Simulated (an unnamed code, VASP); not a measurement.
**One calculation of MoS2, two programs**

```
S Mo
1.0
     0.00000    5.41295    0.00000
    -4.68775   -2.70648    0.00000
     0.00000    0.00000   24.35973
S Mo
6 3
Direct
  0.83333 0.16667 0.54329
  0.50000 0.50000 0.54348
  0.16667 0.83333 0.55005
  0.83333 0.16667 0.67534
  0.50000 0.50000 0.67552
  0.16667 0.83333 0.67539
  0.16741 0.49910 0.61170
  0.83168 0.83259 0.61170
  0.50090 0.16832 0.61170
```

Alike in both runs: task single point; functional PBEsol; dispersion D4; k mesh 9 × 9 × 1; occupations gaussian, width 0.04 eV; no spin polarisation.

|  | VASP | unnamed code |
| --- | --- | --- |
| version | VASP 6.6.1 | unnamed code |
| potentials or method | VASP PAW PBE potentials, release 64 (S, Mo_sv) | scalar-relativistic, plane waves, PAW |
| plane-wave cutoff (eV) | 400 | 420 |
| valence electrons in the cell | 78 | 78 |

The unnamed code gave:

| Item | Value |
| --- | --- |
| gap on the k mesh at the Fermi level (eV) | 1.87 |
| least direct gap on the mesh (eV) | 1.89 |
| rms of the force components (eV/Å) | 0.504 |

Problem. What did VASP give for the same quantities?

Solution. gap on the k mesh at the Fermi level (eV): 1.87; least direct gap on the mesh (eV): 1.89; rms of the force components (eV/Å): 0.503.

VASP's potentials were made for PBE, not for PBEsol, and the unnamed code warns of the same on its side.

Cost of the runs:

|  | VASP | unnamed code |
| --- | --- | --- |
| wall time | not given | 20 s |
| run on | 1 core | 2 threads |
| processor | Intel Xeon 8259CL | AMD EPYC 7R13 (Zen 3) |
| launch command | `mpirun -np 1 vasp_std > vasp.out` | `dft run input.yaml --threads 2 --pin off --max-ram 32768MiB --backend cpu --events-out ev --progress --plain --runs-dir out` |

Each run was timed once on a host shared with other jobs, which can slow it. A time includes anything else that the run computed. The unnamed code was a development build.
